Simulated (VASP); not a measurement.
A run of VASP 6.6.1 is set up as follows.

The input INCAR:

```
SYSTEM = Ag
  PREC = Accurate
  ENCUT = 520
  EDIFF = 1E-7
  ISMEAR = 0
  SIGMA = 0.1
  LREAL = .FALSE.
  LASPH = .TRUE.
  NELM = 80
  ALGO = Normal
  ISIF = 2
  LWAVE = .FALSE.
  LCHARG = .TRUE.
  GGA = PE
  LELF = .TRUE.
  LVHAR = .TRUE.
  NBANDS = 60
  ISYM = 0
```

KPOINTS

```
Automatic mesh
0
Gamma
  3 3 2
  0 0 0.5
```

The input POSCAR:

```
Ag
1.0
    5.2087889092     -0.3509064907     -0.1433229788
   -0.3500075148      5.0627912462      0.6118044021
   -0.2092108763      0.6668248753      6.2124223598
Ag
9
Direct
    0.8812024629      0.8793936441      0.6339567002
    0.5478742974      0.5460671494      0.9673017022
    0.2145551113      0.2127334247      0.3006329944
    0.4367753115      0.1016235820      0.7450826992
    0.9923314490      0.3238457396      0.8561899514
    0.7701042371      0.4349519187      0.4117418856
    0.3256566774      0.6571785668      0.5228482080
    0.1034270051      0.7682821756      0.0784026280
    0.6590140721     -0.0094762062      0.1895269593
```

Potentials or basis: VASP PAW PBE potentials, release 64 (Ag).

Run with:

```sh
$ cat potpaw_PBE.64/Ag/POTCAR > POTCAR
$ mpirun -np 1 vasp_std > vasp.out
```

(1) Predict the band gap on the k mesh.

(2) What does it give for the pressure?

## Answers

(1) zero (an odd number of electrons rules out a gap without spin polarisation).

(2) -0.1 GPa.

Caveat: the k points lie up to 0.52 Å⁻¹ apart, too coarse for converged energies and pressures of a metal.

Cost: the PBE single point behind this (9 atoms in its input) needed 35 s on one MPI rank of Intel Xeon 6975P-C (Granite Rapids). The host was shared with other jobs, which can slow a run.
